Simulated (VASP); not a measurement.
A run of VASP 6.6.1:

Contents of INCAR:

```
  ALGO = Normal
  EDIFF = 1E-6
  ENCUT = 400
  GGA = PE
  GGA_COMPAT = False
  ISIF = 2
  ISMEAR = 0
  LASPH = True
  LCHARG = False
  LREAL = False
  LWAVE = False
  NBANDS = 48
  NELM = 120
  PREC = Accurate
  SIGMA = 0.05
```

KPOINTS

```
k-points
0
Gamma
  2 2 2
```

The input POSCAR:

```
Si
1.0
    0.0000000000      5.4300000000      5.4300000000
    5.4300000000      0.0000000000      5.4300000000
    5.4300000000      5.4300000000      0.0000000000
Si
17
Direct
    0.0173813996     -0.0351066298      0.0167510129
    0.1311567219      0.1113484346      0.1305283610
    0.0058395948      0.0062230203      0.5016307551
    0.1365056169      0.1269689687      0.6224470534
   -0.0255969613      0.4784407919     -0.0262256906
    0.1018533149      0.6055264273      0.1012256906
    0.0164781768      0.5213240331      0.4608597606
    0.1311096685      0.6350807551      0.6067065378
    0.5022593002      0.0062222836      0.0052119705
    0.6230755064      0.1269692449      0.1358769797
    0.5103030387      0.0143139042      0.5096744936
    0.6347044199      0.1386160221      0.6340769797
    0.4614871087      0.5213255985      0.0158499079
    0.6073351750      0.6350801105      0.1304817680
    0.5022661142      0.5097734807      0.5016379374
    0.6229877532      0.6405870166      0.6223601289
    0.8348449355      0.3378580110      0.8342180479
```

Potentials or basis: VASP PAW PBE potentials, release 64 (Si).

Launch:

```sh
$ cat potpaw_PBE.64/Si/POTCAR > POTCAR
$ mpirun -np 1 vasp_std > vasp.out
```

Hardware: 1 thread of Intel Xeon 8481C, on a shared host.

How long does it take, and how much memory?

It took 91 s on 1 thread of Intel Xeon 8481C, with other jobs on the host, peak memory 0.34 GiB. Counts: scf iterations 14, k points 6.
